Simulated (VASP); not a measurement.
# MgCdTe2 in VASP: a series of runs

Runs on MgCdTe2. Level: PBEsol. Tasks: single point.

Program: VASP 6.6.1. These are calculated values, not measurements. Logs are shortened: lines on timing, memory, paths and dates and some standing lists are left out, and cuts for length are marked.

## 1. The cell of the first run

Symmetry: Pmm2, No. 25, orthorhombic system. Conventional cell: a = 4.557 Å, b = 4.589 Å, c = 6.489 Å, α = 90.00°, β = 90.00°, γ = 90.00°. Within 3.7 Å of Cd (site symmetry mm2) lie 4 Te at 2.81 to 2.82 Å. Te (site symmetry mm2) has 2 Mg at 2.79 Å and 2 Cd at 2.81 Å within 3.7 Å. Within 3.7 Å of Te (site symmetry mm2) lie 2 Mg at 2.79 Å and 2 Cd at 2.82 Å. Within 3.7 Å of Mg (site symmetry mm2) lie 4 Te at 2.79 Å.

## 2. Single point, PBEsol

Contents of INCAR:

```
SYSTEM = MgCdTe2
PREC = Accurate ; ENCUT = 520
EDIFF = 1E-6 ; ISMEAR = -1
SIGMA = 0.05 ; LREAL = .False.
LASPH = .True. ; NELM = 120
ALGO = Normal ; ISIF = 2
LWAVE = .False. ; LCHARG = .False.
GGA = PS ; NBANDS = 21
GGA_COMPAT = .False.
```

Contents of KPOINTS:

```
Automatic mesh
0
Gamma
  6 4 6
  0 0 0
```

Contents of POSCAR:

```
MgCdTe2
1.0
    3.2446380000     -3.2446380000      0.0000000000
    0.0000000000      0.0000000000      6.4892770000
   -3.2221897172     -3.2221897172      0.0000000000
Cd Te Mg
1 2 1
Direct
    0.0000000000      0.9992220000      0.0016890000
    0.0000000000      0.2539260000      0.5017100000
    0.5000000000      0.7474390000      0.0017190000
    0.5000000000      0.4994130000      0.5017340000
```

Potentials or basis: VASP PAW PBE potentials, release 64 (Cd, Te, Mg).

Run with:

```bash
$ cat potpaw_PBE.64/Cd/POTCAR potpaw_PBE.64/Te/POTCAR potpaw_PBE.64/Mg/POTCAR > POTCAR
$ mpirun -np 1 vasp_std > vasp.out
```

OUTCAR:

```text
SYSTEM = MgCdTe2
   PREC = Accurate
   ENCUT = 520
   EDIFF = 1E-6
   ISMEAR = -1
   LREAL = .False.
   LASPH = .True.
   NELM = 120
   ISIF = 2
   GGA = PS

 ion  position               nearest neighbor table
   1  0.000  0.999  0.002-   2 2.81   2 2.81   3 2.82   3 2.82
   2  0.000  0.254  0.502-   4 2.79   4 2.79   1 2.81   1 2.81
   3  0.500  0.747  0.002-   4 2.79   4 2.79   1 2.82   1 2.82
   4  0.500  0.499  0.502-   3 2.79   3 2.79   2 2.79   2 2.79

  LATTYP: Found a simple orthorhombic cell.
 ALAT       =     4.5568643986
 B/A-ratio  =     1.0069667787
 C/A-ratio  =     1.4240662948

  Lattice vectors:

 A1 = (  -3.2221897172,  -3.2221897172,   0.0000000000)
 A2 = (   3.2446380000,  -3.2446380000,   0.0000000000)
 A3 = (   0.0000000000,   0.0000000000,   6.4892770000)

Analysis of symmetry for initial positions (statically):
=====================================================================
 Subroutine PRICEL returns:
 Original cell was already a primitive cell.

 Routine SETGRP: Setting up the symmetry group for a
 simple orthorhombic supercell.

 Subroutine GETGRP returns: Found  2 space group operations
 (whereof  2 operations were pure point group operations)
 out of a pool of  8 trial point group operations.

The static configuration has the point symmetry C_1h.

Analysis of symmetry for dynamics (positions and initial velocities):
=====================================================================
 Subroutine PRICEL returns:
 Original cell was already a primitive cell.

 Routine SETGRP: Setting up the symmetry group for a
 simple orthorhombic supercell.

 Subroutine GETGRP returns: Found  2 space group operations
 (whereof  2 operations were pure point group operations)
 out of a pool of  8 trial point group operations.

The dynamic configuration has the point symmetry C_1h.

 Subroutine INISYM returns: Found  2 space group operations
 (whereof  2 operations are pure point group operations),
 and found     1 'primitive' translations

----------------------------------------------------------------------------------------

                                     Primitive cell

  volume of cell :     135.6887

  direct lattice vectors                    reciprocal lattice vectors
     3.244638000 -3.244638000  0.000000000     0.154100396 -0.154100396  0.000000000
     0.000000000  0.000000000  6.489277000     0.000000000  0.000000000  0.154100372
    -3.222189717 -3.222189717  0.000000000    -0.155173979 -0.155173979  0.000000000

  length of vectors
     4.588611065  6.489277000  4.556864399     0.217930870  0.154100372  0.219449146

  position of ions in fractional coordinates (direct lattice)
     0.000000000  0.999222000  0.001689000
     0.000000000  0.253926000  0.501710000
     0.500000000  0.747439000  0.001719000
     0.500000000  0.499413000  0.501734000

  ion indices of the primitive-cell ions
   primitive index   ion index
                 1           1
                 2           2
                 3           3
                 4           4

----------------------------------------------------------------------------------------

 KPOINTS: Automatic mesh

Automatic generation of k-mesh.
 Grid dimensions read from file:
 generate k-points for:    6    4    6

 Generating k-lattice:

  Cartesian coordinates                     Fractional coordinates (reciprocal lattice)
     0.025683399 -0.025683399  0.000000000     0.166666667  0.000000000  0.000000000
     0.000000000  0.000000000  0.038525093     0.000000000  0.250000000  0.000000000
    -0.025862330 -0.025862330  0.000000000     0.000000000  0.000000000  0.166666667

  Length of vectors
     0.036321812  0.038525093  0.036574858

  Shift w.r.t. Gamma in fractional coordinates (k-lattice)
     0.000000000  0.000000000  0.000000000

 Subroutine IBZKPT returns following result:
 ===========================================

 Found     56 irreducible k-points:

 Following reciprocal coordinates:
            Coordinates               Weight
  0.000000  0.000000  0.000000      1.000000
  0.166667  0.000000  0.000000      2.000000
  0.333333  0.000000  0.000000      2.000000
  0.500000  0.000000  0.000000      1.000000
  0.000000  0.250000  0.000000      2.000000
  0.166667  0.250000  0.000000      4.000000
[... 16 lines left out ...]
  0.500000  0.250000  0.166667      2.000000
  0.500000 -0.250000  0.166667      2.000000
 [... further k-points ...]
   k-points           NKPTS =     56   k-points in BZ     NKDIM =     56   number of bands    NBANDS=     21
   number of dos      NEDOS =    301   number of ions     NIONS =      4
   total plane-waves  NPLWV =  62208
   dimension x,y,z NGX =    36 NGY =   48 NGZ =   36
   dimension x,y,z NGXF=    72 NGYF=   96 NGZF=   72
   ions per type =               1   2   1
   NGX,Y,Z   is equivalent  to a cutoff of  13.04, 12.30, 13.13 a.u.
   NGXF,Y,Z  is equivalent  to a cutoff of  26.09, 24.59, 26.27 a.u.
 SYSTEM =  MgCdTe2
   PREC   = accura    normal or accurate (medium, high low for compatibility)
   ISTART =      0    job   : 0-new  1-cont  2-samecut
   ICHARG =      2    charge: 1-file 2-atom 10-const
   ISPIN  =      1    spin polarized calculation?
   LNONCOLLINEAR =      F non collinear calculations
   LSORBIT =      F    spin-orbit coupling
   LASPH  =      T    aspherical Exc in radial PAW
   ENCUT  =  520.0 eV  38.22 Ry    6.18 a.u.   8.53 12.07  8.47*2*pi/ulx,y,z
   NELM   =    120;   NELMIN=  2; NELMDL= -5     # of ELM steps
   EDIFF  = 0.1E-05   stopping-criterion for ELM
   LREAL  =      F    real-space projection
   EDIFFG = 0.1E-04   stopping-criterion for IOM
   NSW    =      0    number of steps for IOM
   IBRION =     -1    ionic relax: 0-MD 1-quasi-New 2-CG
   NFREE  =      0    steps in history (QN), initial steepest desc. (CG)
   ISIF   =      2    stress and relaxation
   ISYM   =      2    0-nonsym 1-usesym 2-fastsym
   POTIM  = 0.5000    time-step for ionic-motion
   TEBEG  =    0.0;   TEEND  =   0.0 temperature during run
   PSTRESS=    0.0 pullay stress
   NELECT =      26.0000    total number of electrons
   NUPDOWN=      -1.0000    fix difference up-down
   EMIN   =  10.00;   EMAX   =-10.00  energy-range for DOS
   EFERMI =   0.00;   METHOD = LEGACY
   ISMEAR =    -1;   SIGMA  =   0.05  broadening in eV -4-tet -1-fermi 0-gaus
   EFERMI_NEDOS =   21; number of points for ismear=-14 and -15
   IALGO  =     38    algorithm
   IMIX   =      4    mixing-type and parameters
     AMIX     =   0.40;   BMIX     =  1.00
     AMIX_MAG =   1.60;   BMIX_MAG =  1.00
  volume/ion in A,a.u.               =      33.92       228.92
  Fermi-wavevector in a.u.,A,eV,Ry     =   0.943810  1.783543 12.119770  0.890778
  Thomas-Fermi vector in A             =   2.071554
   LORBIT       =      0    0 simple, 1 ext, 2 COOP (PROOUT), +10 PAW based schemes
   GGA     = PS    functional components
   LHFCALC =     F    Hartree Fock is set to
   AEXX    =    0.0000 exact exchange contribution
   IVDW    =     0    specifies the selected vdW correction
   LEPSILON=     F    determine dielectric tensor
   LRPA    =     F    only Hartree local field effects (RPA)
 non-spin polarized calculation
  energy-cutoff  :      520.00
  volume of cell :      135.69
 maximum number of plane-waves:      3674
 NGX is ok and might be reduce to    36
   NGX = 17   NGY = 25   NGZ = 17

 number of electron      25.9999992 magnetization

 Free energy of the ion-electron system (eV)
  ---------------------------------------------------
  ext. energy  EPLUGINS =         0.00000000
  ---------------------------------------------------
  free energy    TOTEN  =       -12.36854273 eV

  energy without entropy =      -12.36854269  energy(sigma->0) =      -12.36854271

 E-fermi :   2.7269     XC(G=0):  -8.3898

 val. band max:        2.0100534053   @ k =   0.0000   0.0000   0.0000
 cond. band min:       3.3927877539   @ k =   0.0000   0.0000   0.0000
 fundamental gap:      1.3827343485
 Fermi energy:         2.7269178391

 k-point     1 :       0.0000    0.0000    0.0000
  band No.  band energies     occupation
      1      -8.7223      2.00000
      2      -8.0925      2.00000
      3      -5.8838      2.00000
      4      -5.8831      2.00000
      5      -5.7584      2.00000
      6      -5.6869      2.00000
[... 13 lines left out ...]
     20       9.8870      0.00000
     21      10.7367      0.00000

 k-point     2 :       0.1667    0.0000    0.0000
  band No.  band energies     occupation
      1      -8.6450      2.00000
      2      -8.0956      2.00000
      3      -5.8811      2.00000
      4      -5.8671      2.00000
      5      -5.7461      2.00000
      6      -5.6949      2.00000
[... 13 lines left out ...]
     20       9.8154      0.00000
     21      10.0217      0.00000

 k-point     3 :       0.3333    0.0000    0.0000
  band No.  band energies     occupation
      1      -8.4545      2.00000
      2      -8.1321      2.00000
      3      -5.8769      2.00000
      4      -5.8173      2.00000
      5      -5.7109      2.00000
      6      -5.7050      2.00000
[... 13 lines left out ...]
     20       8.9031      0.00000
     21       8.9316      0.00000

 k-point     4 :       0.5000    0.0000    0.0000
  band No.  band energies     occupation
      1      -8.2704      2.00000
      2      -8.2360      2.00000
      3      -5.8748      2.00000
      4      -5.7883      2.00000
      5      -5.7188      2.00000
      6      -5.6462      2.00000
[... 13 lines left out ...]
     20       8.0539      0.00000
     21       8.1124      0.00000

 k-point     5 :       0.0000    0.2500    0.0000
  band No.  band energies     occupation
      1      -8.6356      2.00000
      2      -8.1856      2.00000
      3      -5.8852      2.00000
      4      -5.8845      2.00000
      5      -5.7561      2.00000
      6      -5.6869      2.00000
[... 13 lines left out ...]
     20       9.3640      0.00000
     21       9.9835      0.00000
[... 382 lines left out ...]
     20       8.1719      0.00000
     21       9.1689      0.00000

 k-point    22 :      -0.3333   -0.2500    0.1667
  band No.  band energies     occupation
      1      -8.3524      2.00000
      2      -8.1506      2.00000
      3      -5.8663      2.00000
      4      -5.7742      2.00000
      5      -5.7238      2.00000
      6      -5.6869      2.00000
[... 13 lines left out ...]
     20       8.1718      0.00000
     21       9.1689      0.00000

 k-point    23 :       0.5000    0.2500    0.1667
  band No.  band energies     occupation
      1      -8.2266      2.00000
      2      -8.1943      2.00000
      3      -5.8603      2.00000
      4      -5.7529      2.00000
      5      -5.7322      2.00000
      6      -5.6219      2.00000
[... 13 lines left out ...]
     20       8.3690      0.00000
     21       8.6023      0.00000

 k-point    24 :       0.5000   -0.2500    0.1667
  band No.  band energies     occupation
      1      -8.2266      2.00000
      2      -8.1943      2.00000
      3      -5.8603      2.00000
      4      -5.7529      2.00000
      5      -5.7322      2.00000
      6      -5.6219      2.00000
[... 13 lines left out ...]
     20       8.3692      0.00000
     21       8.6025      0.00000

 [... further k-points ...]
[... 5 lines left out ...]
  --------------------------------------------------------------------------------------
  -------------------------------------------------------------------------------------
  Total       -0.0358619     -0.0358619     -0.1658075      0.1084037      0.0001151      0.0001151
  in kB       -0.4234484     -0.4234484     -1.9578125      1.2800029      0.0013596      0.0013597
  external PRESSURE =      -0.9349031 kB  Pullay stress =       0.0000000 kB

 VOLUME and BASIS-vectors are now :
 -----------------------------------------------------------------------------
  energy-cutoff  :      520.00
  volume of cell :      135.69
      direct lattice vectors                 reciprocal lattice vectors
     3.244638000 -3.244638000  0.000000000     0.154100396 -0.154100396  0.000000000
     0.000000000  0.000000000  6.489277000     0.000000000  0.000000000  0.154100372
    -3.222189717 -3.222189717  0.000000000    -0.155173979 -0.155173979  0.000000000

 POSITION                                       TOTAL-FORCE (eV/Angst)
 -----------------------------------------------------------------------------------
     -0.00544     -0.00544      6.48423        -0.000446     -0.000446      0.002673
     -1.61660     -1.61660      1.64780         0.000312      0.000312      0.019885
      1.61678     -1.62786      4.85034        -0.000102     -0.000102     -0.019311
      0.00564     -3.23900      3.24083         0.000237      0.000237     -0.003247
 -----------------------------------------------------------------------------------
    total drift:                               -0.000213     -0.000213     -0.000528

  FREE ENERGIE OF THE ION-ELECTRON SYSTEM (eV)
  ---------------------------------------------------
  free  energy   TOTEN  =       -12.3685427273 eV

  energy  without entropy=      -12.3685426924  energy(sigma->0) =      -12.36854271
```

Wall time 2.3 min (1 thread of Intel Xeon Platinum 8175M at 2.50GHz (Skylake/Cascade Lake), shared host); peak memory 0.35 GiB.

What came out:

```yaml
Free_energy: -12.3685 eV
Pressure: -0.1 GPa
Largest_force: 0.020 eV/Å
Band_gap_on_the_k_mesh: 1.38 eV
```

Forces on the atoms (eV/Å):
```
Cd   0.000  0.000  0.003
Te   0.000  0.000  0.020
Te   0.000  0.000 -0.019
Mg   0.000  0.000 -0.003
```

Caveat: the PAW data sets were made with another functional, which shifts forces and pressure a little; spin-orbit coupling is left out, which moves the levels of the heavy elements.

## 3. Single point, PBEsol

Contents of INCAR:

```
SYSTEM = MgCdTe2
PREC     = Accurate       ! precision mode
ENCUT    = 520            ! plane-wave cutoff, eV
EDIFF    = 1E-6           ! SCF threshold, eV
ISMEAR   = -1             ! smearing method
SIGMA    = 0.05           ! smearing width, eV
LREAL    = .FALSE.        ! projectors in reciprocal space
LASPH    = .TRUE.         ! aspherical terms in the spheres
NELM     = 120            ! most SCF steps
ALGO     = Normal         ! electronic algorithm
ISIF     = 2              ! what is computed and relaxed
LWAVE    = .FALSE.        ! write WAVECAR
LCHARG   = .FALSE.        ! write CHGCAR
GGA      = PS             ! functional
NBANDS   = 21             ! bands
GGA_COMPAT= .FALSE.
```

Contents of KPOINTS:

```
regular mesh
0
G
  6 4 6
  0 0 0
```

Contents of POSCAR:

```
MgCdTe2
1.0
    3.2446380000     -3.2446380000      0.0000000000
    0.0000000000      0.0000000000      6.4892770000
   -3.2225590000     -3.2225590000      0.0000000000
Cd Te Mg
1 2 1
Direct
    0.0000000000      0.0000000000      0.0000000000
    0.0000000000      0.2500000000      0.5034260000
    0.5000000000      0.7500000000      0.0000000000
    0.5000000000      0.5000000000      0.5034260000
```

Potentials or basis: VASP PAW PBE potentials, release 64 (Cd, Te, Mg).

Run with:

```bash
$ cat potpaw_PBE.64/Cd/POTCAR potpaw_PBE.64/Te/POTCAR potpaw_PBE.64/Mg/POTCAR > POTCAR
$ mpirun -np 1 vasp_std > vasp.out
```

Run time: 2.3 min. Hardware: 1 thread of Intel Xeon Platinum 8175M at 2.50GHz (Skylake/Cascade Lake), shared host; peak memory 0.35 GiB.

Results (log left out):

* Free energy: -12.3631 eV
* Pressure: 0.0 GPa
* Largest force: 0.225 eV/Å
* Band gap on the k mesh: 1.39 eV

Forces on the atoms (eV/Å):
```
Cd  -0.048 -0.048 -0.045
Te   0.059  0.059  0.209
Te  -0.053 -0.053 -0.130
Mg   0.042  0.042 -0.034
```

Stress tensor (GPa, compression positive):
```
 0.00  0.24  0.02
 0.24  0.00  0.02
 0.02  0.02 -0.12
```

Levels at points of the mesh, in eV from the valence-band top:
| k point | band 10 | band 11 | band 12 | band 13 | band 14 | band 15 | band 16 | band 17 |
| --- | --- | --- | --- | --- | --- | --- | --- | --- |
| (0.00, 0.00, 0.00) | -1.53 | -0.05 | -0.02 | 0.00 | 1.39 | 2.63 | 3.10 | 4.92 |
| (0.50, 0.00, 0.00) | -1.99 | -1.81 | -0.70 | -0.56 | 3.41 | 3.95 | 5.33 | 5.44 |
| (0.00, 0.50, 0.00) | -1.12 | -1.08 | -0.72 | -0.68 | 3.15 | 3.48 | 3.60 | 3.78 |
| (0.50, 0.50, 0.00) | -0.71 | -0.69 | -0.54 | -0.50 | 2.00 | 2.87 | 5.10 | 5.12 |
| (0.00, 0.00, 0.50) | -1.98 | -1.80 | -0.73 | -0.59 | 3.36 | 3.91 | 5.31 | 5.43 |
| (0.50, 0.00, 0.50) | -1.58 | -1.57 | -1.57 | -1.55 | 2.50 | 2.58 | 2.58 | 3.49 |
| (0.00, 0.50, 0.50) | -0.72 | -0.71 | -0.55 | -0.53 | 1.97 | 2.85 | 5.06 | 5.12 |
| (0.50, 0.50, 0.50) | -2.27 | -2.02 | -1.87 | -1.87 | 4.47 | 4.47 | 4.57 | 5.20 |

Caveat: the PAW data sets were made with another functional, which shifts forces and pressure a little; spin-orbit coupling is left out, which moves the levels of the heavy elements.
